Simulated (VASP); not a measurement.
Input of a VASP 6.6.1 run:

POSCAR

```
GaAs
1.0
    0.0000000000      2.8268500000      2.8268500000
    2.8268500000      0.0000000000      2.8268500000
    2.8268500000      2.8268500000      0.0000000000
As Ga
1 1
Direct
    0.7500000000      0.7500000000      0.7500000000
    0.0000000000      0.0000000000      0.0000000000
```

File INCAR.step1:

```
SYSTEM = GaAs
PREC = Accurate ; ENCUT = 400
EDIFF = 1E-5 ; ISMEAR = -1
SIGMA = 0.05 ; LREAL = .False.
LASPH = .True. ; NELM = 120
ALGO = Normal ; ISIF = 2
LWAVE = .True. ; NBANDS = 21
GGA = PE ; GGA_COMPAT = .False.
```

Contents of INCAR.step2:

```
SYSTEM = GaAs
PREC = Accurate ; ENCUT = 400
EDIFF = 1E-6 ; ISMEAR = -1
SIGMA = 0.05 ; LREAL = .False.
LASPH = .True. ; NELM = 120
ALGO = Normal ; ISIF = 2
LWAVE = .False. ; LCHARG = .True.
GGA = B3 ; LHFCALC = .True.
AEXX = 0.2 ; AGGAX = 0.72
AGGAC = 0.81 ; ALDAC = 0.19
PRECFOCK = Normal ; LELF = .True.
LVHAR = .True. ; NBANDS = 21
ISTART = 1 ; GGA_COMPAT = .False.
```

The input KPOINTS:

```
regular mesh
0
Gamma
  4 4 4
  0 0 0
```

Potentials or basis: VASP PAW PBE potentials, release 64 (As_d, Ga_d).

Command:

```sh
$ cat potpaw_PBE.64/As_d/POTCAR potpaw_PBE.64/Ga_d/POTCAR > POTCAR
$ cp INCAR.step1 INCAR
$ mpirun -np 1 vasp_std > vasp.out
$ cp INCAR.step2 INCAR
$ mpirun -np 1 vasp_std > vasp.out
```

Question: What does it give for the band gap on the k mesh?

Answer: 1.69 eV.

Question: Estimate the pressure.

Answer: 4.3 GPa.

Caveat: the k points lie up to 0.48 Å⁻¹ apart; the PAW data sets were made with another functional, which shifts forces and pressure a little. A k mesh can miss the band edges.

The B3LYP single point behind this (2 atoms in its input) took 8 min of wall time on one MPI rank of Intel Xeon Platinum 8259CL (Skylake/Cascade Lake). The host was shared with other jobs, which can slow a run.
